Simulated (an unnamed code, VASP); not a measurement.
# RbNa2 in VASP and in the unnamed code

INCAR

```
PREC = Accurate
ENCUT = 520
EDIFF = 1E-7
ISMEAR = 0
SIGMA = 0.1
LREAL = False
LASPH = True
NELM = 60
ALGO = Fast
ISIF = 2
LWAVE = False
LCHARG = True
GGA = PE
LELF = True
LVHAR = True
NBANDS = 18
```

KPOINTS

```
Automatic mesh
0
Gamma
  6 6 6
```

The input POSCAR:

```
RbNa2
1.0
    1.9607332700      1.1320298800      6.6778161600
   -1.9607332700      1.1320298800      6.6778161600
    0.0000000000     -2.2640597600      6.6778161600
Rb Na
1 2
Direct
    0.0000000000      0.0000000000      0.0000000000
    0.2602920800      0.2602920800      0.2602920800
    0.7397079200      0.7397079200      0.7397079200
```

Input for the unnamed code:

```yaml
crystal:
  lattice:
    - [1.96073327, 1.13202988, 6.67781616]
    - [-1.96073327, 1.13202988, 6.67781616]
    - [0.0, -2.26405976, 6.67781616]
  atoms:
    - { symbol: Rb, position: [0.0, 0.0, 0.0] }
    - { symbol: Na, position: [0.26029208, 0.26029208, 0.26029208] }
    - { symbol: Na, position: [0.73970792, 0.73970792, 0.73970792] }
basis:
  ecutwfc: 420
kpoints:
  mp_grid: { grid: [6, 6, 6] }
hamiltonian:
  xc: pbe
scf:
  occupations: { method: gaussian, width: 0.1 }
  lower_state_search: "off"
output:
  forces: true
  stress: true
  eigenvalues: true
```

Change from the starting cell: species swapped into the Dy2C type (R-3m, No. 166).

Alike in both runs: task single point; functional PBE; k mesh 6 × 6 × 6; occupations gaussian, width 0.1 eV; no spin polarisation.

```csv
,VASP,unnamed code
version,VASP 6.6.1,unnamed code
potentials or method,"VASP PAW PBE potentials, release 64 (Rb_sv, Na_pv)","scalar-relativistic, plane waves, PAW"
plane-wave cutoff (eV),520,420
valence electrons in the cell,23,27
```

```csv
,VASP,unnamed code,unnamed code less VASP
gap on the k mesh at the Fermi level (eV),none,none,-
pressure (GPa),13.5,13.4,-0.05
"traceless stress, the component that is largest in VASP (GPa)",-3.96,-3.96,+0.004
rms of the force components (eV/Å),1.177,1.173,-0.0037
```

Atom by atom the forces differ by 0.004 eV/Å (rms over components). A gap of «none» marks a metal or a gap that the smearing closes. VASP's potentials hold 23 valence electrons a cell and the unnamed code's 27, so a difference there can come from the potentials and not from the codes.

Cost of the runs:

- unnamed code: 4.9 s of wall time on 1 thread of an Arm Neoverse N1, started by `dft run input.yaml --threads 1 --pin off --max-ram 2560MiB --backend cpu --events-out ev --progress --plain --runs-dir out`.

Each time is that of a single run on a shared host, so it is rough. A run may also have computed things that aren't shown. The unnamed code was a development build.
